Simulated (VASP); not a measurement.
# Al2Ru in VASP: a series of runs, part 3 of 3

VASP 6.6.1.

## (5) Single point, PBEsol (shear of c along a, cell held: -2.0 %, then relaxed in part)

INCAR

```
PREC     = Accurate       # precision mode
ENCUT    = 520            # plane-wave cutoff, eV
EDIFF    = 1E-7           # SCF threshold, eV
ISMEAR   = 0              # smearing method
SIGMA    = 0.01           # smearing width, eV
LREAL    = False          # projectors in reciprocal space
LASPH    = True           # aspherical terms in the spheres
NELM     = 60             # most SCF steps
ALGO     = Normal         # electronic algorithm
ISIF     = 2              # what is computed and relaxed
LWAVE    = False          # write WAVECAR
LCHARG   = False          # write CHGCAR
GGA      = PS             # functional
NBANDS   = 29             # bands
```

KPOINTS

```
regular mesh
0
Gamma
  10 10 10
```

POSCAR

```
Al2Ru
1.0
    0.0000000000      3.9876480407      4.3850793490
    2.3505690918      0.0000000000      4.3850793490
    2.3505690918      3.9381741029     -0.0544047871
Al Ru
4 2
Direct
    0.0767209289      0.4227579608      0.0786217378
    0.4203356472      0.0792002013      0.4188896705
    0.1732790711      0.8272420392      0.1713782622
    0.8296643528      0.1707997987      0.8311103295
    0.7500473790      0.7502158612      0.7494456543
    0.4999526210      0.4997841388      0.5005543457
```

Potentials or basis: VASP PAW PBE potentials, release 64 (Al, Ru_pv).

Launch:

```console
$ cat potpaw_PBE.64/Al/POTCAR potpaw_PBE.64/Ru_pv/POTCAR > POTCAR
$ mpirun -np 1 vasp_std > vasp.out
```

OUTCAR:

```text
PREC = Accurate
   ENCUT = 520
   EDIFF = 1E-7
   ISMEAR = 0
   LREAL = False
   LASPH = True
   NELM = 60
   ISIF = 2
   GGA = PS

 ion  position               nearest neighbor table
   1  0.077  0.423  0.079-   6 2.59   6 2.59   3 2.60   5 2.60   3 2.60   2 2.66   2 2.67   5 2.70
                             2 2.71   5 2.73   4 3.15   4 3.18   4 3.20   4 3.22
   2  0.420  0.079  0.419-   6 2.57   6 2.57   4 2.61   4 2.61   5 2.62   1 2.66   1 2.67   5 2.69
                             1 2.71   5 2.72   3 3.15   3 3.18   3 3.20   3 3.22
   3  0.173  0.827  0.171-   5 2.59   5 2.59   1 2.60   6 2.60   1 2.60   4 2.66   4 2.67   6 2.70
                             4 2.71   6 2.73   2 3.15   2 3.18   2 3.20   2 3.22
   4  0.830  0.171  0.831-   5 2.57   5 2.57   2 2.61   2 2.61   6 2.62   3 2.66   3 2.67   6 2.69
                             3 2.71   6 2.72   1 3.15   1 3.18   1 3.20   1 3.22
   5  0.750  0.750  0.749-   4 2.57   4 2.57   3 2.59   3 2.59   1 2.60   2 2.62   2 2.69   1 2.70
                             2 2.72   1 2.73   6 3.17   6 3.19   6 3.20   6 3.21
   6  0.500  0.500  0.501-   2 2.57   2 2.57   1 2.59   1 2.59   3 2.60   4 2.62   4 2.69   3 2.70
                             4 2.72   3 2.73   5 3.17   5 3.19   5 3.20   5 3.21

  Warning from LATTYP: Got some problem with cell dimensions!
  Tried to take original basis but could not verify dimensions!
  LATTYP: Found a triclinic cell.
 ALAT       =     4.5866491256
 B/A-ratio  =     1.2938629387
 C/A-ratio  =     1.0250867576
 COS(alpha) =     0.0016734182
 COS(beta)  =     0.5035204300
 COS(gamma) =     0.5786577522

  Lattice vectors:

 A1 = (  -2.3505690918,  -3.9381741029,   0.0544047871)
 A2 = (   0.0000000000,  -3.9381741029,   4.4394841361)
 A3 = (  -4.7011381836,   0.0494739378,   0.0544047871)

Analysis of symmetry for initial positions (statically):
=====================================================================
 Subroutine PRICEL returns:
 Original cell was already a primitive cell.

 Routine SETGRP: Setting up the symmetry group for a
 triclinic supercell.

 Subroutine GETGRP returns: Found  2 space group operations
 (whereof  1 operations were pure point group operations)
 out of a pool of  2 trial point group operations.

The static configuration has the point symmetry C_1 .
 The point group associated with its full space group is S_2 .

Analysis of symmetry for dynamics (positions and initial velocities):
=====================================================================
 Subroutine PRICEL returns:
 Original cell was already a primitive cell.

 Routine SETGRP: Setting up the symmetry group for a
 triclinic supercell.

 Subroutine GETGRP returns: Found  2 space group operations
 (whereof  1 operations were pure point group operations)
 out of a pool of  2 trial point group operations.

The dynamic configuration has the point symmetry C_1 .
 The point group associated with its full space group is S_2 .

 Subroutine INISYM returns: Found  2 space group operations
 (whereof  1 operations are pure point group operations),
 and found     1 'primitive' translations

----------------------------------------------------------------------------------------

                                     Primitive cell

  volume of cell :      82.2048

  direct lattice vectors                    reciprocal lattice vectors
     0.000000000  3.987648041  4.385079349    -0.210075340  0.126942848  0.112608362
[... 50 lines left out ...]
            Coordinates               Weight
  0.000000  0.000000  0.000000      1.000000
  0.100000  0.000000 -0.000000      2.000000
  0.200000  0.000000 -0.000000      2.000000
  0.300000  0.000000  0.000000      2.000000
  0.400000  0.000000  0.000000      2.000000
  0.500000 -0.000000 -0.000000      1.000000
[... 16 lines left out ...]
 -0.400000  0.200000  0.000000      2.000000
 -0.300000  0.200000  0.000000      2.000000
 [... further k-points ...]
   k-points           NKPTS =    504   k-points in BZ     NKDIM =    504   number of bands    NBANDS=     29
   number of dos      NEDOS =    301   number of ions     NIONS =      6
   total plane-waves  NPLWV =  69120
   dimension x,y,z NGX =    48 NGY =   40 NGZ =   36
   dimension x,y,z NGXF=    96 NGYF=   80 NGZF=   72
   ions per type =               4   2
   NGX,Y,Z   is equivalent  to a cutoff of  13.46, 13.37, 13.05 a.u.
   NGXF,Y,Z  is equivalent  to a cutoff of  26.93, 26.73, 26.10 a.u.
 SYSTEM =  unknown system
   PREC   = accura    normal or accurate (medium, high low for compatibility)
   ISTART =      0    job   : 0-new  1-cont  2-samecut
   ICHARG =      2    charge: 1-file 2-atom 10-const
   ISPIN  =      1    spin polarized calculation?
   LNONCOLLINEAR =      F non collinear calculations
   LSORBIT =      F    spin-orbit coupling
   LASPH  =      T    aspherical Exc in radial PAW
   ENCUT  =  520.0 eV  38.22 Ry    6.18 a.u.  11.02  9.25  8.53*2*pi/ulx,y,z
   NELM   =     60;   NELMIN=  2; NELMDL= -5     # of ELM steps
   EDIFF  = 0.1E-06   stopping-criterion for ELM
   LREAL  =      F    real-space projection
   EDIFFG = 0.1E-05   stopping-criterion for IOM
   NSW    =      0    number of steps for IOM
   IBRION =     -1    ionic relax: 0-MD 1-quasi-New 2-CG
   NFREE  =      0    steps in history (QN), initial steepest desc. (CG)
   ISIF   =      2    stress and relaxation
   ISYM   =      2    0-nonsym 1-usesym 2-fastsym
   POTIM  = 0.5000    time-step for ionic-motion
   TEBEG  =    0.0;   TEEND  =   0.0 temperature during run
   PSTRESS=    0.0 pullay stress
   NELECT =      40.0000    total number of electrons
   NUPDOWN=      -1.0000    fix difference up-down
   EMIN   =  10.00;   EMAX   =-10.00  energy-range for DOS
   EFERMI =   0.00;   METHOD = LEGACY
   ISMEAR =     0;   SIGMA  =   0.01  broadening in eV -4-tet -1-fermi 0-gaus
   EFERMI_NEDOS =   21; number of points for ismear=-14 and -15
   IALGO  =     38    algorithm
   IMIX   =      4    mixing-type and parameters
     AMIX     =   0.40;   BMIX     =  1.00
     AMIX_MAG =   1.60;   BMIX_MAG =  1.00
  volume/ion in A,a.u.               =      13.70        92.46
  Fermi-wavevector in a.u.,A,eV,Ry     =   1.287644  2.433294 22.558820  1.658026
  Thomas-Fermi vector in A             =   2.419646
   LORBIT       =      0    0 simple, 1 ext, 2 COOP (PROOUT), +10 PAW based schemes
   GGA     = PS    functional components
   LHFCALC =     F    Hartree Fock is set to
   AEXX    =    0.0000 exact exchange contribution
   IVDW    =     0    specifies the selected vdW correction
   LEPSILON=     F    determine dielectric tensor
   LRPA    =     F    only Hartree local field effects (RPA)
 non-spin polarized calculation
 Gauss-broadening in eV      SIGMA  =   0.01
  energy-cutoff  :      520.00
  volume of cell :       82.20
 maximum number of plane-waves:      2237
 NGX is ok and might be reduce to    48
   NGX = 23   NGY = 19   NGZ = 17

 number of electron      40.0000003 magnetization

 Free energy of the ion-electron system (eV)
  ---------------------------------------------------
  ext. energy  EPLUGINS =         0.00000000
  ---------------------------------------------------
  free energy    TOTEN  =       -40.81837200 eV

  energy without entropy =      -40.81837190  energy(sigma->0) =      -40.81837195

 E-fermi :  10.6948     XC(G=0): -12.0210

 val. band max:       10.6729835408   @ k =   0.0000   0.0000   0.0000
 cond. band min:      10.7179667899   @ k =   0.0000   0.3000   0.3000
 fundamental gap:      0.0449832491
 Fermi energy:        10.6947651917

 k-point     1 :       0.0000    0.0000    0.0000
  band No.  band energies     occupation
      1     -32.0378      2.00000
      2     -31.9527      2.00000
      3     -31.9506      2.00000
      4     -31.8973      2.00000
      5     -31.8870      2.00000
      6     -31.8841      2.00000
[... 757 lines left out ...]
     28      17.1535      0.00000
     29      17.5772      0.00000

 [... further k-points ...]
[... 5 lines left out ...]
  --------------------------------------------------------------------------------------
  -------------------------------------------------------------------------------------
  Total       -0.0242624      0.8594990     -0.8948243      0.5653438      0.0338702      0.7296596
  in kB       -0.4728754     16.7516909    -17.4401837     11.0185872      0.6601315     14.2211122
  external PRESSURE =      -0.3871227 kB  Pullay stress =       0.0000000 kB

 VOLUME and BASIS-vectors are now :
 -----------------------------------------------------------------------------
  energy-cutoff  :      520.00
  volume of cell :       82.20
      direct lattice vectors                 reciprocal lattice vectors
     0.000000000  3.987648041  4.385079349    -0.210075340  0.126942848  0.112608362
     2.350569092  0.000000000  4.385079349     0.212714445 -0.125387194  0.114023022
     2.350569092  3.938174103 -0.054404787     0.212714445  0.125387194 -0.114023022

 POSITION                                       TOTAL-FORCE (eV/Angst)
 -----------------------------------------------------------------------------------
      1.17853      0.61556      2.18598        -0.001122      0.000133     -0.000456
      1.17079      3.32581      2.16771         0.001653     -0.000849     -0.000190
      2.34733      1.36589      4.37804         0.001122     -0.000133      0.000456
      2.35506      6.58147      4.34190        -0.001653      0.000849      0.000190
      3.52506      5.94237      6.53800        -0.000088      0.000150      0.002327
      2.35136      3.96491      4.35669         0.000088     -0.000150     -0.002327
 -----------------------------------------------------------------------------------
    total drift:                               -0.000000     -0.000000      0.000000

  FREE ENERGIE OF THE ION-ELECTRON SYSTEM (eV)
  ---------------------------------------------------
  free  energy   TOTEN  =       -40.8183720028 eV

  energy  without entropy=      -40.8183719019  energy(sigma->0) =      -40.81837195
```

Run time: 15 min. Hardware: 1 thread of Intel Xeon 6975P-C (Granite Rapids), shared host; peak memory 0.98 GiB.

What came out:

```yaml
Free_energy: -40.8184 eV
Pressure: 0.0 GPa
```

Forces in eV/Å, atoms in the order of the input:
```
Al  -0.001  0.000  0.000
Al   0.002 -0.001  0.000
Al   0.001  0.000  0.000
Al  -0.002  0.001  0.000
Ru   0.000  0.000  0.002
Ru   0.000  0.000 -0.002
```

Caveat: the cell differs from its parent crystal (shear of c along a, cell held: -2.0 %, then relaxed in part); the PAW data sets were made with another functional, which shifts forces and pressure a little.

## (6) The runs side by side

| cell | pressure (GPa) |
| --- | --- |
| a = 5.947, b = 4.978, c = 4.675 Å, angles 76.0, 54.3, 49.3°, 6 atoms, atomic positions A | -1.5 |
| a = 5.967, b = 4.981, c = 4.721 Å, angles 75.9, 54.0, 49.3°, 6 atoms, atomic positions B | -3.0 |
| a = 5.927, b = 4.975, c = 4.587 Å, angles 76.6, 55.3, 49.3°, 6 atoms, atomic positions C | 0.0 |

Alike in all rows: task single point; level PBEsol; potentials or basis VASP PAW PBE potentials, release 64 (Al, Ru_pv); no spin polarisation; k mesh 10 × 10 × 10; cutoff (eV) 520; smearing gaussian 0.01 eV.

Caveats: the PAW data sets were made with another functional, which shifts forces and pressure a little; the cell stands under tension (at least some runs).

Total energies depend on the potentials used, so only differences within one code and one set of settings carry meaning.
